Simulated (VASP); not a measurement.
Here is a VASP 6.6.1 calculation.

The input POSCAR:

```
Sb
1.0
    2.1542000000      1.2437279499      3.7580000000
   -2.1542000000      1.2437279499      3.7580000000
    0.0000000000     -2.4874558998      3.7580000000
Sb
2
Direct
    0.7665100000      0.7665100000      0.7665100000
    0.2334900000      0.2334900000      0.2334900000
```

INCAR.step1

```
PREC = Accurate
ENCUT = 520
EDIFF = 1E-5
ISMEAR = -1
SIGMA = 0.05
LREAL = F
LASPH = T
NELM = 100
ALGO = Normal
ISIF = 2
LWAVE = T
LCHARG = F
NBANDS = 12
GGA = PE
```

INCAR.step2

```
PREC = Accurate
ENCUT = 520
EDIFF = 1E-7
ISMEAR = -1
SIGMA = 0.05
LREAL = F
LASPH = T
NELM = 100
ALGO = Normal
ISIF = 2
LWAVE = F
LCHARG = F
GGA = PE
LHFCALC = T
AEXX = 0.3
HFSCREEN = 0.2
PRECFOCK = Normal
NBANDS = 12
ISTART = 1
```

The input KPOINTS:

```
regular mesh
0
Gamma
  4 4 4
```

Potentials or basis: VASP PAW PBE potentials, release 64 (Sb).

Command:

```sh
$ cat potpaw_PBE.64/Sb/POTCAR > POTCAR
$ cp INCAR.step1 INCAR
$ mpirun -np 1 vasp_std > vasp.out
$ cp INCAR.step2 INCAR
$ mpirun -np 1 vasp_std > vasp.out
```

**Question.** What does it give for the pressure?

**Answer.** -1.0 GPa.

**Question.** Predict the largest force.

**Answer.** 0.513 eV/Å.

Forces in eV/Å, atoms in the order of the input:
```
Sb   0.000  0.000  0.513
Sb   0.000  0.000 -0.513
```

Caveat: the k points lie up to 0.44 Å⁻¹ apart; the PAW data sets were made with another functional, which shifts forces and pressure a little.

Timing: the VASP run behind this (2 atoms in its input) took 28 min on one MPI rank of Intel Xeon Platinum 8375C (Ice Lake). The host was shared with other jobs.
